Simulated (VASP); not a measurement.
# SnO (Cm) in VASP: single point with r2SCAN

Aim: the single point of SnO with r2SCAN.

Program: VASP 6.6.1. These are calculated values, not measurements. Logs are shortened: lines on timing, memory, paths and dates and some standing lists are left out, and cuts for length are marked.

## Step 1: The cell of the first run

The typed cell holds 8 atoms: a = 3.808 Å, b = 3.808 Å, c = 11.876 Å, α = 90.00°, β = 90.00°, γ = 90.00°.

## Step 2: Single point, r2SCAN (the distance across one plane changed)

POSCAR

```
SnO
1.0
   -2.6924444220      2.6925337010      0.0000000000
   -2.6924444220     -2.6925337010      0.0000000000
    0.0000000000      0.0000000000     11.8755476785
Sn O
4 4
Direct
    0.0000739708      0.9999260292      0.5607139868
    0.9999260292      0.0000739708      0.1449206294
    0.4999260292      0.5000739708      0.7832964615
    0.5000739708      0.4999260292      0.3675031042
    0.9999014542      0.5000985458      0.0483151882
    0.0000985458      0.4999014542      0.4641085455
    0.4999014542      0.0000985458      0.0483151882
    0.5000985458      0.9999014542      0.4641085455
```

INCAR.step1

```
PREC = Accurate
ENCUT = 520
ISMEAR = 0
SIGMA = 0.03
LREAL = F
LASPH = T
NELM = 60
NBANDS = 50
GGA = PE
ALGO = Normal
EDIFF = 1E-4
LWAVE = T
LCHARG = F
KPAR = 4
```

INCAR.step2

```
PREC = Accurate
ENCUT = 520
EDIFF = 1E-6
ISMEAR = 0
SIGMA = 0.03
LREAL = F
LASPH = T
NELM = 60
ALGO = Normal
ISIF = 2
LWAVE = F
LCHARG = F
METAGGA = R2SCAN
LMIXTAU = T
NBANDS = 50
ISTART = 1
KPAR = 4
```

KPOINTS

```
regular mesh
0
Gamma
  9 9 4
```

Potentials or basis: VASP PAW PBE potentials, release 64 (Sn_d, O).

Command:

```console
$ cat potpaw_PBE.64/Sn_d/POTCAR potpaw_PBE.64/O/POTCAR > POTCAR
$ cp INCAR.step1 INCAR
$ mpirun -np 4 vasp_std > vasp.out
$ cp INCAR.step2 INCAR
$ mpirun -np 4 vasp_std > vasp.out
```

OUTCAR:

```text
PREC = Accurate
   ENCUT = 520
   EDIFF = 1E-6
   ISMEAR = 0
   LREAL = F
   LASPH = T
   NELM = 60
   ISIF = 2
   METAGGA = R2SCAN
   ISTART = 1

 ion  position               nearest neighbor table
   1  0.000  1.000  0.561-   6 2.22   8 2.22   8 2.22   6 2.22   4 3.54   4 3.54   4 3.54   4 3.54

   2  1.000  0.000  0.145-   5 2.22   7 2.22   5 2.22   7 2.22
   3  0.500  0.500  0.783-
   4  0.500  0.500  0.368-   6 2.22   8 2.22   6 2.22   8 2.22   1 3.54   1 3.54   1 3.54   1 3.54

   5  1.000  0.500  0.048-   2 2.22   2 2.22
   6  0.000  0.500  0.464-   4 2.22   1 2.22   4 2.22   1 2.22
   7  0.500  0.000  0.048-   2 2.22   2 2.22
   8  0.500  1.000  0.464-   4 2.22   1 2.22   4 2.22   1 2.22

  LATTYP: Found a base centered orthorhombic cell.
 ALAT       =     5.3848888440
 B/A-ratio  =     1.0000331591
 C/A-ratio  =     2.2053468553

  Lattice vectors:

 A1 = (  -2.6924444220,   2.6925337010,   0.0000000000)
 A2 = (  -2.6924444220,  -2.6925337010,   0.0000000000)
 A3 = (   0.0000000000,   0.0000000000,  11.8755476785)

Analysis of symmetry for initial positions (statically):
=====================================================================
 Subroutine PRICEL returns:
 Original cell was already a primitive cell.

 Routine SETGRP: Setting up the symmetry group for a
 base centered orthorhombic supercell.

 Subroutine GETGRP returns: Found  2 space group operations
 (whereof  2 operations were pure point group operations)
 out of a pool of  8 trial point group operations.

The static configuration has the point symmetry C_1h.

Analysis of symmetry for dynamics (positions and initial velocities):
=====================================================================
 Subroutine PRICEL returns:
 Original cell was already a primitive cell.

 Routine SETGRP: Setting up the symmetry group for a
 base centered orthorhombic supercell.

 Subroutine GETGRP returns: Found  2 space group operations
 (whereof  2 operations were pure point group operations)
 out of a pool of  8 trial point group operations.

The dynamic configuration has the point symmetry C_1h.

 Subroutine INISYM returns: Found  2 space group operations
 (whereof  2 operations are pure point group operations),
 and found     1 'primitive' translations

----------------------------------------------------------------------------------------

                                     Primitive cell

  volume of cell :     172.1835

  direct lattice vectors                    reciprocal lattice vectors
    -2.692444422  2.692533701  0.000000000    -0.185704855  0.185698697  0.000000000
    -2.692444422 -2.692533701  0.000000000    -0.185704855 -0.185698697  0.000000000
     0.000000000  0.000000000 11.875547679     0.000000000  0.000000000  0.084206643

  length of vectors
     3.807754548  3.807754548 11.875547679     0.262621970  0.262621970  0.084206643

  position of ions in fractional coordinates (direct lattice)
     0.000073971  0.999926029  0.560713987
     0.999926029  0.000073971  0.144920629
     0.499926029  0.500073971  0.783296462
     0.500073971  0.499926029  0.367503104
     0.999901454  0.500098546  0.048315188
     0.000098546  0.499901454  0.464108545
     0.499901454  0.000098546  0.048315188
     0.500098546  0.999901454  0.464108545

  ion indices of the primitive-cell ions
   primitive index   ion index
                 1           1
                 2           2
                 3           3
                 4           4
                 5           5
                 6           6
                 7           7
                 8           8

----------------------------------------------------------------------------------------

 KPOINTS: regular mesh

Automatic generation of k-mesh.
 Grid dimensions read from file:
 generate k-points for:    9    9    4

 Generating k-lattice:

  Cartesian coordinates                     Fractional coordinates (reciprocal lattice)
    -0.020633873  0.020633189  0.000000000     0.111111111 -0.000000000  0.000000000
    -0.020633873 -0.020633189  0.000000000    -0.000000000  0.111111111  0.000000000
     0.000000000  0.000000000  0.021051661     0.000000000  0.000000000  0.250000000

  Length of vectors
     0.029180219  0.029180219  0.021051661

  Shift w.r.t. Gamma in fractional coordinates (k-lattice)
     0.000000000  0.000000000  0.000000000

 Subroutine IBZKPT returns following result:
 ===========================================

 Found     95 irreducible k-points:

 Following reciprocal coordinates:
            Coordinates               Weight
  0.000000  0.000000  0.000000      1.000000
  0.111111  0.000000  0.000000      4.000000
  0.222222  0.000000  0.000000      4.000000
  0.333333  0.000000  0.000000      4.000000
  0.444444  0.000000  0.000000      4.000000
  0.111111  0.111111  0.000000      2.000000
[... 16 lines left out ...]
 -0.333333  0.333333  0.000000      2.000000
  0.444444  0.444444  0.000000      2.000000
 [... further k-points ...]
   k-points           NKPTS =     95   k-points in BZ     NKDIM =     95   number of bands    NBANDS=     50
   number of dos      NEDOS =    301   number of ions     NIONS =      8
   total plane-waves  NPLWV =  70560
   dimension x,y,z NGX =    28 NGY =   28 NGZ =   90
   dimension x,y,z NGXF=    56 NGYF=   56 NGZF=  180
   ions per type =               4   4
   NGX,Y,Z   is equivalent  to a cutoff of  12.22, 12.22, 12.60 a.u.
   NGXF,Y,Z  is equivalent  to a cutoff of  24.45, 24.45, 25.20 a.u.
 SYSTEM =  unknown system
   PREC   = accura    normal or accurate (medium, high low for compatibility)
   ISTART =      1    job   : 0-new  1-cont  2-samecut
   ICHARG =      0    charge: 1-file 2-atom 10-const
   ISPIN  =      1    spin polarized calculation?
   LNONCOLLINEAR =      F non collinear calculations
   LSORBIT =      F    spin-orbit coupling
   LASPH  =      T    aspherical Exc in radial PAW
   ENCUT  =  520.0 eV  38.22 Ry    6.18 a.u.   7.08  7.08 22.08*2*pi/ulx,y,z
   NELM   =     60;   NELMIN=  2; NELMDL=  0     # of ELM steps
   EDIFF  = 0.1E-05   stopping-criterion for ELM
   LREAL  =      F    real-space projection
   EDIFFG = 0.1E-04   stopping-criterion for IOM
   NSW    =      0    number of steps for IOM
   IBRION =     -1    ionic relax: 0-MD 1-quasi-New 2-CG
   NFREE  =      0    steps in history (QN), initial steepest desc. (CG)
   ISIF   =      2    stress and relaxation
   ISYM   =      2    0-nonsym 1-usesym 2-fastsym
   POTIM  = 0.5000    time-step for ionic-motion
   TEBEG  =    0.0;   TEEND  =   0.0 temperature during run
   PSTRESS=    0.0 pullay stress
   NELECT =      80.0000    total number of electrons
   NUPDOWN=      -1.0000    fix difference up-down
   EMIN   =  10.00;   EMAX   =-10.00  energy-range for DOS
   EFERMI =   0.00;   METHOD = LEGACY
   ISMEAR =     0;   SIGMA  =   0.03  broadening in eV -4-tet -1-fermi 0-gaus
   EFERMI_NEDOS =   21; number of points for ismear=-14 and -15
   IALGO  =     38    algorithm
   IMIX   =      4    mixing-type and parameters
     AMIX     =   0.40;   BMIX     =  1.00
     AMIX_MAG =   1.60;   BMIX_MAG =  1.00
  volume/ion in A,a.u.               =      21.52       145.24
  Fermi-wavevector in a.u.,A,eV,Ry     =   1.267966  2.396109 21.874604  1.607738
  Thomas-Fermi vector in A             =   2.401086
   LORBIT       =      0    0 simple, 1 ext, 2 COOP (PROOUT), +10 PAW based schemes
   METAGGA = R2SCAN    functional components
   LHFCALC =     F    Hartree Fock is set to
   AEXX    =    0.0000 exact exchange contribution
   IVDW    =     0    specifies the selected vdW correction
   LEPSILON=     F    determine dielectric tensor
   LRPA    =     F    only Hartree local field effects (RPA)
 non-spin polarized calculation
 Gauss-broadening in eV      SIGMA  =   0.03
  energy-cutoff  :      520.00
  volume of cell :      172.18
 maximum number of plane-waves:      4666
   NGX = 15   NGY = 15   NGZ = 45

 number of electron      79.9999981 magnetization

 Free energy of the ion-electron system (eV)
  ---------------------------------------------------
  ext. energy  EPLUGINS =         0.00000000
  ---------------------------------------------------
  free energy    TOTEN  =      -127.53498046 eV

  energy without entropy =     -127.52952059  energy(sigma->0) =     -127.53225052

 E-fermi :   4.2397     XC(G=0):  -9.8965

 val. band max:        4.2367143428   @ k =  -0.2222   0.2222   0.0000
 cond. band min:       4.2418251825   @ k =   0.0000   0.0000   0.2500
 fundamental gap:      0.0051108397
 Fermi energy:         4.2397330975

 k-point     1 :       0.0000    0.0000    0.0000
  band No.  band energies     occupation
      1     -18.7134      2.00000
      2     -18.4272      2.00000
      3     -18.3736      2.00000
      4     -18.3736      2.00000
      5     -18.3052      2.00000
      6     -18.2585      2.00000
[... 42 lines left out ...]
     49      10.3899      0.00000
     50      10.3901      0.00000

 k-point     2 :       0.1111    0.0000    0.0000
  band No.  band energies     occupation
      1     -18.7076      2.00000
      2     -18.4257      2.00000
      3     -18.3753      2.00000
      4     -18.3734      2.00000
      5     -18.3014      2.00000
      6     -18.2630      2.00000
[... 42 lines left out ...]
     49      10.4422      0.00000
     50      10.7159      0.00000

 k-point     3 :       0.2222    0.0000    0.0000
  band No.  band energies     occupation
      1     -18.6913      2.00000
      2     -18.4224      2.00000
      3     -18.3836      2.00000
      4     -18.3729      2.00000
      5     -18.3573      2.00000
      6     -18.2903      2.00000
[... 1102 lines left out ...]
     49      10.2973      0.00000
     50      10.4663      0.00000

 k-point    24 :       0.4444    0.4444    0.0000
  band No.  band energies     occupation
      1     -18.6461      2.00000
      2     -18.6370      2.00000
      3     -18.4042      2.00000
      4     -18.3832      2.00000
      5     -18.3832      2.00000
      6     -18.2836      2.00000
[... 42 lines left out ...]
     49      10.3290      0.00000
     50      10.6751      0.00000

 [... further k-points ...]

------------------------ aborting loop because EDIFF is reached ----------------------------------------

  FORCE on cell =-STRESS in cart. coord.  units (eV):
  Direction    XX          YY          ZZ          XY          YZ          ZX
  --------------------------------------------------------------------------------------
  -------------------------------------------------------------------------------------
  Total       -6.9840180     -6.9851179     -7.3342554      0.0000000     -0.0036818      0.0000000
  in kB      -64.9866863    -64.9969209    -68.2456656      0.0000000     -0.0342595      0.0000000
  external PRESSURE =     -66.0764243 kB  Pullay stress =       0.0000000 kB

 VOLUME and BASIS-vectors are now :
 -----------------------------------------------------------------------------
  energy-cutoff  :      520.00
  volume of cell :      172.18
      direct lattice vectors                 reciprocal lattice vectors
    -2.692444422  2.692533701  0.000000000    -0.185704855  0.185698697  0.000000000
    -2.692444422 -2.692533701  0.000000000    -0.185704855 -0.185698697  0.000000000
     0.000000000  0.000000000 11.875547679     0.000000000  0.000000000  0.084206643

 POSITION                                       TOTAL-FORCE (eV/Angst)
 -----------------------------------------------------------------------------------
     -2.69244     -2.69214      6.65879         0.000000      0.000774      0.075078
     -2.69244      2.69214      1.72101         0.000000     -0.000480     -3.695054
     -2.69244     -0.00040      9.30207         0.000000     -0.000523      1.050888
     -2.69244      0.00040      4.36430         0.000000      0.000627     -0.933902
     -4.03867      1.34574      0.57377         0.000248      0.000281      1.423727
     -1.34622     -1.34574      5.51154         0.000285     -0.000480      0.327768
     -1.34622      1.34574      0.57377        -0.000248      0.000281      1.423727
     -4.03867     -1.34574      5.51154        -0.000285     -0.000480      0.327768
 -----------------------------------------------------------------------------------
    total drift:                               -0.000000     -0.000013      0.002444

  FREE ENERGIE OF THE ION-ELECTRON SYSTEM (eV)
  ---------------------------------------------------
  free  energy   TOTEN  =      -127.5349804561 eV

  energy  without entropy=     -127.5295205921  energy(sigma->0) =     -127.53225052
```

Wall time 19 min (4 MPI ranks of Oxide Virtual Turin-like, shared host); peak memory 0.68 GiB.

What came out:

* Free energy: -127.5350 eV
* Pressure: -6.6 GPa
* Largest force: 3.695 eV/Å
* Band gap on the k mesh: zero (bands 40 and 41 overlap by 0.67 eV)

Forces on the atoms (eV/Å):
```
Sn   0.000  0.001  0.075
Sn   0.000  0.000 -3.695
Sn   0.000 -0.001  1.051
Sn   0.000  0.001 -0.934
O    0.000  0.000  1.424
O    0.000  0.000  0.328
O    0.000  0.000  1.424
O    0.000  0.000  0.328
```

Levels at points of the mesh, in eV from the Fermi level:
```csv
k point,band 36,band 37,band 38,band 39,band 40,band 41,band 42,band 43,band 44,band 45
"(0.00, 0.00, 0.00)",-1.97,-0.91,-0.10,-0.10,0.26,1.09,2.76,2.76,2.90,3.75
"(0.00, 0.00, 0.50)",-1.37,-0.91,-0.31,-0.10,-0.10,1.14,2.77,2.77,3.08,3.83
```

Caveat: the cell differs from its parent crystal (the distance across one plane changed); the cell stands under tension; semilocal functionals underestimate gaps, and a narrow one can read as zero; the PAW data sets were made with another functional, which shifts forces and pressure a little; spin-orbit coupling is left out, which moves the levels of the heavy elements.
